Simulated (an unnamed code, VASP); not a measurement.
**One calculation of ZnS, two programs**

```xyz
2
Lattice="3.8861 0.0000 0.0000 -1.9430 3.3655 0.0000 0.0000 0.0000 24.7389" Properties=species:S:1:pos:R:3 pbc="T T T"
Zn    0.0000    2.2436    9.2346
S     1.9430    1.1218    9.2348
```

Alike in both runs: functional PBE; k mesh 6 × 6 × 1; occupations gaussian, width 0.02 eV; no spin polarisation.

The unnamed code relaxed the structure, and its values are those at the end. VASP's run is a single point on that final structure, the one shown.

|  | VASP | unnamed code |
| --- | --- | --- |
| version | VASP 6.6.1 | unnamed code |
| potentials or method | VASP PAW PBE potentials, release 64 (Zn, S) | scalar-relativistic, plane waves, PAW |
| plane-wave cutoff (eV) | 400 | 420 |
| valence electrons in the cell | 18 | 18 |

|  | VASP | unnamed code | unnamed code less VASP |
| --- | --- | --- | --- |
| gap on the k mesh at the Fermi level (eV) | 2.55 | 2.55 | -0.002 |
| least direct gap on the mesh (eV) | 2.55 | 2.55 | -0.002 |

The unnamed code's warnings: slab cell height set.

Time and hardware:

|  | unnamed code | VASP |
| --- | --- | --- |
| wall time | 11 s | not given |
| run on | 4 threads | 1 core |
| processor | Arm Neoverse V1 | Intel Xeon Platinum 8259CL (Skylake/Cascade Lake) |
| launch command | `dft run input.yaml --threads 4 --pin off --max-ram 11264MiB --backend cpu --events-out ev --progress --plain --runs-dir out` | `mpirun -np 1 vasp_std > vasp.out` |

Each run was timed once on a shared host, so it is rough. The unnamed code's time covers its whole relaxation, of 8 steps. The unnamed code was a development build. These times show the scale of the cost.
